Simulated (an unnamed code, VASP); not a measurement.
Two plane-wave programs on Lu3Zn2Ge

```
Lu Zn Ge
1.0
     6.45278    0.00000    0.00000
    -3.22639    5.58827    0.00000
     0.00000    0.00000    4.40260
Lu Zn Ge
3 2 1
Direct
  0.50000 0.00000 0.50000
  0.00000 0.50000 0.50000
  0.50000 0.50000 0.50000
  0.66667 0.33333 0.00000
  0.33333 0.66667 0.00000
  0.00000 0.00000 0.00000
```

Change from the starting cell: species swapped into the LuB2Ru3 type (P6/mmm, No. 191).

Alike in both runs: functional PBE; k mesh 6 × 6 × 8; occupations gaussian, width 0.1 eV; no spin polarisation.

The unnamed code relaxed the structure, and its values are those at the end. VASP's run is a single point on that final structure, the one shown.

|  | VASP | unnamed code |
| --- | --- | --- |
| version | VASP 6.6.1 | unnamed code |
| potentials or method | VASP PAW PBE potentials, release 64 (Lu, Zn, Ge_d) | scalar-relativistic, plane waves, PAW |
| plane-wave cutoff (eV) | 620 | 420 |
| valence electrons in the cell | 113 | 113 |

```tsv
	VASP	unnamed code	unnamed code less VASP
gap on the k mesh at the Fermi level (eV)	none	none	-
pressure (GPa)	0.2	0.0	-0.16
```

A gap of «none» marks a metal or a gap that the smearing closes.

Spin-orbit coupling is off throughout.

Run times:

- unnamed code: 143 s of wall time on 1 thread of an Arm Neoverse V2, started by `dft run input.yaml --threads 1 --pin off --max-ram 2560MiB --backend cpu --events-out ev --progress --plain --runs-dir out`.

Each run was timed once on a host shared with other jobs, which can slow it. The unnamed code's time covers its whole relaxation, of 4 steps. The unnamed code was a development build. These times show the scale of the cost.
